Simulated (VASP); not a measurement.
Wanted: the native input for a VASP 6.6.1 run.

- Task: single point
- Functional: PBE
- Potentials or basis: VASP PAW PBE potentials, release 64 (Al, N)
- Cutoff: 520 eV
- k mesh: 6 × 6 × 1
- Occupations: gaussian, width 0.1 eV
- Spin: no spin polarisation
- Dipole correction: yes
- Further INCAR settings: ALGO = Normal; EDIFF = 1e-06; NBANDS = 22; NELMDL = -8

The structure of Al4N3 lies in POSCAR:

```
Al4N3
1.0
    2.3201705771     -2.3201705771      0.0000000000
    2.3201705771      2.3201705771      0.0000000000
    0.0000000000      0.0000000000     35.0371272089
Al N
4 3
Direct
    0.7500000000      0.2500000000      0.2432080948
    0.2500000000      0.7500000000      0.1921077354
    0.2500000000      0.2500000000      0.3092458117
    0.7500000000      0.7500000000      0.3092458117
    0.7500000000      0.2500000000      0.1882467364
    0.2500000000      0.2500000000      0.3628698348
    0.7500000000      0.7500000000      0.3628698348
```

These files were run (other wordings do the same):

INCAR

```
ALGO     = Normal         # electronic algorithm
DIPOL    = 0.5 0.5 0.281
EDIFF    = 1E-6           # SCF threshold, eV
ENCUT    = 520            # plane-wave cutoff, eV
GGA      = PE             # functional
GGA_COMPAT= False        
IDIPOL   = 3            
ISIF     = 2              # what is computed and relaxed
ISMEAR   = 0              # smearing method
LASPH    = True           # aspherical terms in the spheres
LCHARG   = False          # write CHGCAR
LDIPOL   = True         
LREAL    = False          # projectors in reciprocal space
LWAVE    = False          # write WAVECAR
NBANDS   = 22             # bands
NELM     = 120            # most SCF steps
NELMDL   = -8           
PREC     = Accurate       # precision mode
SIGMA    = 0.1            # smearing width, eV
```

KPOINTS

```
k-points
0
Gamma
  6 6 1
```

Potentials or basis: VASP PAW PBE potentials, release 64 (Al, N).

The run is started by

```console
$ cat potpaw_PBE.64/Al/POTCAR potpaw_PBE.64/N/POTCAR > POTCAR
$ mpirun -np 1 vasp_std > vasp.out
```

Results of the run:

```yaml
Largest_force: 0.019 eV/Å
```

Run time: 2.6 min on 1 thread of Intel(R) Xeon(R) 6975P-C (Granite Rapids) (shared host), peak memory 0.4 GiB.
